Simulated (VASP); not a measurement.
# MgO (Amm2) in VASP: further runs

The runs below take MgO through single point, with PBEsol.

Everything below comes from runs of VASP 6.6.1. Logs are shortened: lines on timing, memory, paths and dates and some standing lists are left out, and cuts for length are marked.

## (1) The cell of the first run

The structure is orthorhombic, space group Amm2 (No. 38). The conventional cell has a = 4.214 Å, b = 5.960 Å, c = 5.960 Å, α = 90.00°, β = 90.00°, γ = 90.00°. Within 2.5 Å of Mg (site symmetry mm2) lie 6 O at 1.86 to 2.39 Å. Mg (site symmetry mm2) has 6 O at 2.11 Å and 1 Mg at 2.60 Å within 2.8 Å. Mg (site symmetry m) has 6 O at 2.11 Å and 10 Mg at 2.81 to 2.98 Å within 3.0 Å. Within 2.5 Å of O (site symmetry m) lie 6 Mg at 1.86 to 2.39 Å. O (site symmetry mm2) has 6 Mg at 2.11 to 2.14 Å within 2.8 Å. Within 2.8 Å of O (site symmetry mm2) lie 6 Mg at 2.11 Å.

## (2) Single point, PBEsol (atom 1 (Mg) moved +0.375 Å towards its neighbour atom 2 (Mg) at 2.980 Å)

INCAR reads:

```
PREC = Accurate
ENCUT = 520
EDIFF = 1E-6
ISMEAR = 0
SIGMA = 0.05
LREAL = False
LASPH = True
NELM = 100
ALGO = Normal
ISIF = 2
LWAVE = False
LCHARG = False
GGA = PS
NBANDS = 26
```

KPOINTS reads:

```
Automatic mesh
0
Gamma
  6 6 6
```

POSCAR reads:

```
MgO
1.0
    4.2142114404      0.0000000000      0.0000000000
    0.0000000000     -4.2142114404      0.0000000000
    0.0000000000      0.0000000000     -4.2142114404
Mg O
4 4
Direct
   -0.0629216276     -0.0629216276      0.0000000000
    0.5000000000      0.5000000000      0.0000000000
    0.5000000000      0.0000000000      0.5000000000
    0.0000000000      0.5000000000      0.5000000000
    0.5000000000      0.0000000000      0.0000000000
    0.0000000000      0.5000000000      0.0000000000
    0.0000000000      0.0000000000      0.5000000000
    0.5000000000      0.5000000000      0.5000000000
```

Potentials or basis: VASP PAW PBE potentials, release 64 (Mg, O).

Command:

```console
$ cat potpaw_PBE.64/Mg/POTCAR potpaw_PBE.64/O/POTCAR > POTCAR
$ mpirun -np 1 vasp_std > vasp.out
```

OUTCAR:

```text
PREC = Accurate
   ENCUT = 520
   EDIFF = 1E-6
   ISMEAR = 0
   LREAL = False
   LASPH = True
   NELM = 100
   ISIF = 2
   GGA = PS

 ion  position               nearest neighbor table
   1  0.937  0.937  0.000-   5 1.86   6 1.86   7 2.14   7 2.14   5 2.39   6 2.39   2 2.60   3 2.81
                             3 2.81   4 2.81   4 2.81   2 3.00   2 3.00   4 3.18   3 3.18   4 3.18
   2  0.500  0.500  0.000-   5 2.11   6 2.11   8 2.11   8 2.11   5 2.11   6 2.11   1 2.60   4 2.98
                             4 2.98   3 2.98   3 2.98   3 2.98   4 2.98   3 2.98   4 2.98   1 3.00
   3  0.500  0.000  0.500-   5 2.11   7 2.11   8 2.11   5 2.11   8 2.11   7 2.11   1 2.81   1 2.81
                             2 2.98   2 2.98   4 2.98   4 2.98   2 2.98   4 2.98   2 2.98   4 2.98
   4  0.000  0.500  0.500-   6 2.11   7 2.11   8 2.11   6 2.11   7 2.11   8 2.11   1 2.81   1 2.81
                             2 2.98   3 2.98   3 2.98   2 2.98   3 2.98   2 2.98   2 2.98   3 2.98
   5  0.500  0.000  0.000-   1 1.86   2 2.11   3 2.11   3 2.11   2 2.11   1 2.39
   6  0.000  0.500  0.000-   1 1.86   2 2.11   4 2.11   4 2.11   2 2.11   1 2.39
   7  0.000  0.000  0.500-   3 2.11   4 2.11   4 2.11   3 2.11   1 2.14   1 2.14
   8  0.500  0.500  0.500-   2 2.11   3 2.11   4 2.11   2 2.11   3 2.11   4 2.11

  LATTYP: Found a simple cubic cell.
 ALAT       =     4.2142114404

  Lattice vectors:

 A1 = (   4.2142114404,   0.0000000000,   0.0000000000)
 A2 = (   0.0000000000,  -4.2142114404,   0.0000000000)
 A3 = (   0.0000000000,   0.0000000000,  -4.2142114404)

Analysis of symmetry for initial positions (statically):
=====================================================================
 Subroutine PRICEL returns:
 Original cell was already a primitive cell.

 Routine SETGRP: Setting up the symmetry group for a
 simple cubic supercell.

 Subroutine GETGRP returns: Found  4 space group operations
 (whereof  4 operations were pure point group operations)
 out of a pool of 48 trial point group operations.

The static configuration has the point symmetry C_2v.

Analysis of symmetry for dynamics (positions and initial velocities):
=====================================================================
 Subroutine PRICEL returns:
 Original cell was already a primitive cell.

 Routine SETGRP: Setting up the symmetry group for a
 simple cubic supercell.

 Subroutine GETGRP returns: Found  4 space group operations
 (whereof  4 operations were pure point group operations)
 out of a pool of 48 trial point group operations.

The dynamic configuration has the point symmetry C_2v.

 Subroutine INISYM returns: Found  4 space group operations
 (whereof  4 operations are pure point group operations),
 and found     1 'primitive' translations

----------------------------------------------------------------------------------------

                                     Primitive cell

  volume of cell :      74.8426

  direct lattice vectors                    reciprocal lattice vectors
     4.214211440  0.000000000  0.000000000     0.237292318  0.000000000  0.000000000
     0.000000000 -4.214211440  0.000000000     0.000000000 -0.237292318  0.000000000
     0.000000000  0.000000000 -4.214211440     0.000000000  0.000000000 -0.237292318

  length of vectors
     4.214211440  4.214211440  4.214211440     0.237292318  0.237292318  0.237292318

  position of ions in fractional coordinates (direct lattice)
     0.937078372  0.937078372  0.000000000
     0.500000000  0.500000000  0.000000000
     0.500000000  0.000000000  0.500000000
     0.000000000  0.500000000  0.500000000
     0.500000000  0.000000000  0.000000000
     0.000000000  0.500000000  0.000000000
     0.000000000  0.000000000  0.500000000
     0.500000000  0.500000000  0.500000000

  ion indices of the primitive-cell ions
   primitive index   ion index
                 1           1
                 2           2
                 3           3
                 4           4
                 5           5
                 6           6
                 7           7
                 8           8

----------------------------------------------------------------------------------------

 KPOINTS: Automatic mesh

Automatic generation of k-mesh.
 Grid dimensions read from file:
 generate k-points for:    6    6    6

 Generating k-lattice:

  Cartesian coordinates                     Fractional coordinates (reciprocal lattice)
     0.039548720  0.000000000  0.000000000     0.166666667  0.000000000  0.000000000
     0.000000000 -0.039548720  0.000000000     0.000000000  0.166666667  0.000000000
     0.000000000  0.000000000 -0.039548720     0.000000000  0.000000000  0.166666667

  Length of vectors
     0.039548720  0.039548720  0.039548720

  Shift w.r.t. Gamma in fractional coordinates (k-lattice)
     0.000000000  0.000000000  0.000000000

 Subroutine IBZKPT returns following result:
 ===========================================

 Found     52 irreducible k-points:

 Following reciprocal coordinates:
            Coordinates               Weight
  0.000000  0.000000  0.000000      1.000000
  0.166667  0.000000  0.000000      4.000000
  0.000000  0.000000  0.166667      2.000000
  0.333333  0.000000  0.000000      4.000000
  0.000000  0.000000  0.333333      2.000000
  0.500000  0.000000  0.000000      2.000000
[... 16 lines left out ...]
  0.333333  0.000000  0.500000      4.000000
  0.500000  0.500000  0.000000      1.000000
 [... further k-points ...]
   k-points           NKPTS =     52   k-points in BZ     NKDIM =     52   number of bands    NBANDS=     26
   number of dos      NEDOS =    301   number of ions     NIONS =      8
   total plane-waves  NPLWV =  32768
   dimension x,y,z NGX =    32 NGY =   32 NGZ =   32
   dimension x,y,z NGXF=    64 NGYF=   64 NGZF=   64
   ions per type =               4   4
   NGX,Y,Z   is equivalent  to a cutoff of  12.62, 12.62, 12.62 a.u.
   NGXF,Y,Z  is equivalent  to a cutoff of  25.25, 25.25, 25.25 a.u.
 SYSTEM =  unknown system
   PREC   = accura    normal or accurate (medium, high low for compatibility)
   ISTART =      0    job   : 0-new  1-cont  2-samecut
   ICHARG =      2    charge: 1-file 2-atom 10-const
   ISPIN  =      1    spin polarized calculation?
   LNONCOLLINEAR =      F non collinear calculations
   LSORBIT =      F    spin-orbit coupling
   LASPH  =      T    aspherical Exc in radial PAW
   ENCUT  =  520.0 eV  38.22 Ry    6.18 a.u.   7.84  7.84  7.84*2*pi/ulx,y,z
   NELM   =    100;   NELMIN=  2; NELMDL= -5     # of ELM steps
   EDIFF  = 0.1E-05   stopping-criterion for ELM
   LREAL  =      F    real-space projection
   EDIFFG = 0.1E-04   stopping-criterion for IOM
   NSW    =      0    number of steps for IOM
   IBRION =     -1    ionic relax: 0-MD 1-quasi-New 2-CG
   NFREE  =      0    steps in history (QN), initial steepest desc. (CG)
   ISIF   =      2    stress and relaxation
   ISYM   =      2    0-nonsym 1-usesym 2-fastsym
   POTIM  = 0.5000    time-step for ionic-motion
   TEBEG  =    0.0;   TEEND  =   0.0 temperature during run
   PSTRESS=    0.0 pullay stress
   NELECT =      32.0000    total number of electrons
   NUPDOWN=      -1.0000    fix difference up-down
   EMIN   =  10.00;   EMAX   =-10.00  energy-range for DOS
   EFERMI =   0.00;   METHOD = LEGACY
   ISMEAR =     0;   SIGMA  =   0.05  broadening in eV -4-tet -1-fermi 0-gaus
   EFERMI_NEDOS =   21; number of points for ismear=-14 and -15
   IALGO  =     38    algorithm
   IMIX   =      4    mixing-type and parameters
     AMIX     =   0.40;   BMIX     =  1.00
     AMIX_MAG =   1.60;   BMIX_MAG =  1.00
  volume/ion in A,a.u.               =       9.36        63.13
  Fermi-wavevector in a.u.,A,eV,Ry     =   1.233318  2.330634 20.695468  1.521074
  Thomas-Fermi vector in A             =   2.368053
   LORBIT       =      0    0 simple, 1 ext, 2 COOP (PROOUT), +10 PAW based schemes
   GGA     = PS    functional components
   LHFCALC =     F    Hartree Fock is set to
   AEXX    =    0.0000 exact exchange contribution
   IVDW    =     0    specifies the selected vdW correction
   LEPSILON=     F    determine dielectric tensor
   LRPA    =     F    only Hartree local field effects (RPA)
 non-spin polarized calculation
 Gauss-broadening in eV      SIGMA  =   0.05
  energy-cutoff  :      520.00
  volume of cell :       74.84
 maximum number of plane-waves:      2040
   NGX = 15   NGY = 15   NGZ = 15

 number of electron      31.9999987 magnetization

 Free energy of the ion-electron system (eV)
  ---------------------------------------------------
  ext. energy  EPLUGINS =         0.00000000
  ---------------------------------------------------
  free energy    TOTEN  =       -49.30608976 eV

  energy without entropy =      -49.30608976  energy(sigma->0) =      -49.30608976

 E-fermi :   3.3051     XC(G=0): -11.2854

 val. band max:        3.0299613291   @ k =   0.0000   0.0000   0.0000
 cond. band min:       7.6277899457   @ k =   0.0000   0.0000   0.0000
 fundamental gap:      4.5978286166
 Fermi energy:         3.3051489927

 k-point     1 :       0.0000    0.0000    0.0000
  band No.  band energies     occupation
      1     -14.1780      2.00000
      2     -12.6662      2.00000
      3     -12.6427      2.00000
      4     -12.5157      2.00000
      5      -1.1085      2.00000
      6      -1.1075      2.00000
[... 18 lines left out ...]
     25      16.0239      0.00000
     26      16.0438      0.00000

 k-point     2 :       0.1667    0.0000    0.0000
  band No.  band energies     occupation
      1     -14.0797      2.00000
      2     -12.7452      2.00000
      3     -12.6345      2.00000
      4     -12.5287      2.00000
      5      -0.9740      2.00000
      6      -0.9675      2.00000
[... 18 lines left out ...]
     25      15.8995      0.00000
     26      16.0722      0.00000

 k-point     3 :       0.0000    0.0000    0.1667
  band No.  band energies     occupation
      1     -14.0793      2.00000
      2     -12.7343      2.00000
      3     -12.6529      2.00000
      4     -12.5224      2.00000
      5      -0.9872      2.00000
      6      -0.9322      2.00000
[... 18 lines left out ...]
     25      15.8521      0.00000
     26      16.1010      0.00000

 k-point     4 :       0.3333    0.0000    0.0000
  band No.  band energies     occupation
      1     -13.8075      2.00000
      2     -13.0241      2.00000
      3     -12.6100      2.00000
      4     -12.5167      2.00000
      5      -0.5845      2.00000
      6      -0.5715      2.00000
[... 18 lines left out ...]
     25      15.4486      0.00000
     26      15.6693      0.00000

 k-point     5 :       0.0000    0.0000    0.3333
  band No.  band energies     occupation
      1     -13.8056      2.00000
      2     -13.0219      2.00000
      3     -12.6261      2.00000
      4     -12.5075      2.00000
      5      -0.5966      2.00000
      6      -0.5147      2.00000
[... 18 lines left out ...]
     25      15.4123      0.00000
     26      15.7108      0.00000

 k-point     6 :       0.5000    0.0000    0.0000
  band No.  band energies     occupation
      1     -13.4774      2.00000
      2     -13.3627      2.00000
      3     -12.5977      2.00000
      4     -12.5062      2.00000
      5      -0.0734      2.00000
      6      -0.0670      2.00000
[... 427 lines left out ...]
 k-point    21 :       0.5000    0.3333    0.0000
  band No.  band energies     occupation
      1     -13.2307      2.00000
      2     -13.1401      2.00000
      3     -12.7826      2.00000
      4     -12.6757      2.00000
      5      -0.5844      2.00000
      6      -0.4328      2.00000
[... 18 lines left out ...]
     25      15.6319      0.00000
     26      15.9669      0.00000

 k-point    22 :       0.0000    0.5000    0.3333
  band No.  band energies     occupation
      1     -13.2311      2.00000
      2     -13.1366      2.00000
      3     -12.7817      2.00000
      4     -12.6814      2.00000
      5      -0.5813      2.00000
      6      -0.4902      2.00000
[... 18 lines left out ...]
     25      15.7803      0.00000
     26      15.9861      0.00000

 k-point    23 :       0.3333    0.0000    0.5000
  band No.  band energies     occupation
      1     -13.2226      2.00000
      2     -13.1427      2.00000
      3     -12.7918      2.00000
      4     -12.6747      2.00000
      5      -0.5415      2.00000
      6      -0.5223      2.00000
[... 18 lines left out ...]
     25      15.8634      0.00000
     26      16.0127      0.00000

 k-point    24 :       0.5000    0.5000    0.0000
  band No.  band energies     occupation
      1     -13.0211      2.00000
      2     -12.9979      2.00000
      3     -12.9707      2.00000
      4     -12.8007      2.00000
      5      -0.6254      2.00000
      6      -0.5037      2.00000
[... 18 lines left out ...]
     25      16.1225      0.00000
     26      16.7807      0.00000

 [... further k-points ...]

------------------------ aborting loop because EDIFF is reached ----------------------------------------

  FORCE on cell =-STRESS in cart. coord.  units (eV):
  Direction    XX          YY          ZZ          XY          YZ          ZX
  --------------------------------------------------------------------------------------
  -------------------------------------------------------------------------------------
  Total        2.6805538      2.6805538     -0.0718698      0.2822680      0.0000000      0.0000000
  in kB       57.3833827     57.3833827     -1.5385385      6.0425914      0.0000000      0.0000000
  external PRESSURE =      37.7427423 kB  Pullay stress =       0.0000000 kB

 VOLUME and BASIS-vectors are now :
 -----------------------------------------------------------------------------
  energy-cutoff  :      520.00
  volume of cell :       74.84
      direct lattice vectors                 reciprocal lattice vectors
     4.214211440  0.000000000  0.000000000     0.237292318  0.000000000  0.000000000
     0.000000000 -4.214211440  0.000000000     0.000000000 -0.237292318  0.000000000
     0.000000000  0.000000000 -4.214211440     0.000000000  0.000000000 -0.237292318

 POSITION                                       TOTAL-FORCE (eV/Angst)
 -----------------------------------------------------------------------------------
      3.94905     -3.94905      0.00000         3.017259     -3.017259      0.000000
      2.10711     -2.10711      0.00000        -0.805083      0.805083      0.000000
      2.10711      0.00000     -2.10711        -0.656554     -0.217282      0.000000
      0.00000     -2.10711     -2.10711         0.217282      0.656554      0.000000
      2.10711      0.00000      0.00000        -1.223453      0.232744      0.000000
      0.00000     -2.10711      0.00000        -0.232744      1.223453      0.000000
      0.00000      0.00000     -2.10711        -0.403395      0.403395      0.000000
      2.10711     -2.10711     -2.10711         0.086689     -0.086689      0.000000
 -----------------------------------------------------------------------------------
    total drift:                               -0.000009      0.000009     -0.000000

  FREE ENERGIE OF THE ION-ELECTRON SYSTEM (eV)
  ---------------------------------------------------
  free  energy   TOTEN  =       -49.3060897606 eV

  energy  without entropy=      -49.3060897606  energy(sigma->0) =      -49.30608976
```

Run time: 100 s. Hardware: 1 thread of Intel Xeon Platinum 8375C at 2.90GHz (Ice Lake), shared host; peak memory 0.22 GiB.

What came out:

```
Free energy            : -49.3061 eV
Pressure               : 3.8 GPa
Largest force          : 4.267 eV/Å
Band gap on the k mesh : 4.60 eV
```

Forces on the atoms (eV/Å):
```
Mg   3.017 -3.017  0.000
Mg  -0.805  0.805  0.000
Mg  -0.657 -0.217  0.000
Mg   0.217  0.657  0.000
O   -1.223  0.233  0.000
O   -0.233  1.223  0.000
O   -0.403  0.403  0.000
O    0.087 -0.087  0.000
```

Stress tensor (GPa, compression positive):
```
 5.74  0.60  0.00
 0.60  5.74  0.00
 0.00  0.00 -0.15
```

Caveat: the cell differs from its parent crystal (atom 1 (Mg) moved +0.375 Å towards its neighbour atom 2 (Mg) at 2.980 Å); the stress differs along the axes, from -0 to 6 GPa; the PAW data sets were made with another functional, which shifts forces and pressure a little.

## (3) Single point, PBEsol (atom 1 (Mg) moved +0.225 Å towards its neighbour atom 2 (Mg) at 2.980 Å)

INCAR reads:

```
PREC = Accurate
ENCUT = 520
EDIFF = 1E-6
ISMEAR = 0
SIGMA = 0.05
LREAL = F
LASPH = T
NELM = 60
ALGO = Normal
ISIF = 2
LWAVE = F
LCHARG = F
GGA = PS
NBANDS = 26
```

KPOINTS is that of step 2.

POSCAR, as its differences from that of step 2:

```diff
@@ -8,3 +8,3 @@
 Direct
-   -0.0629216276     -0.0629216276      0.0000000000
+   -0.0377529766     -0.0377529766      0.0000000000
     0.5000000000      0.5000000000      0.0000000000
```

Potentials or basis: VASP PAW PBE potentials, release 64 (Mg, O).

Command:

```console
$ cat potpaw_PBE.64/Mg/POTCAR potpaw_PBE.64/O/POTCAR > POTCAR
$ mpirun -np 1 vasp_std > vasp.out
```

Wall time 83 s (1 thread of Intel Xeon Platinum 8375C at 2.90GHz (Ice Lake), shared host); peak memory 0.22 GiB.

It converged, with:

```
Free energy            : -49.7955 eV
Pressure               : 1.0 GPa
Largest force          : 2.330 eV/Å
Band gap on the k mesh : 4.61 eV
```

Forces on the atoms (eV/Å):
```
Mg   1.648 -1.648  0.000
Mg  -0.433  0.433  0.000
Mg  -0.401 -0.124  0.000
Mg   0.124  0.401  0.000
O   -0.545  0.203  0.000
O   -0.203  0.545  0.000
O   -0.237  0.237  0.000
O    0.048 -0.048  0.000
```

Stress tensor (GPa, compression positive):
```
 1.71  0.10  0.00
 0.10  1.71  0.00
 0.00  0.00 -0.40
```

Levels at points of the mesh, in eV from the valence-band top:
```
           k point  band 12  band 13  band 14  band 15  band 16  band 17  band 18  band 19  band 20  band 21
(0.00, 0.00, 0.00)    -1.35    -1.34    -0.02    -0.01     0.00     4.61     8.88     8.93     8.97     9.77
(0.50, 0.00, 0.00)    -1.77    -0.77    -0.77    -0.73    -0.72     7.87     8.03    10.70    11.15    11.25
(0.00, 0.00, 0.50)    -1.76    -0.79    -0.74    -0.74    -0.73     7.96     7.98    10.85    10.87    11.48
(0.50, 0.50, 0.00)    -1.93    -0.71    -0.66    -0.65    -0.62     9.17     9.33     9.36     9.50    11.23
(0.00, 0.50, 0.50)    -1.96    -0.69    -0.68    -0.66    -0.61     9.25     9.28     9.40     9.45    11.39
(0.50, 0.50, 0.50)    -0.68    -0.65    -0.64    -0.62    -0.60     7.68     7.74     7.74     7.77    12.34
```

Caveat: the cell differs from its parent crystal (atom 1 (Mg) moved +0.225 Å towards its neighbour atom 2 (Mg) at 2.980 Å); the PAW data sets were made with another functional, which shifts forces and pressure a little.
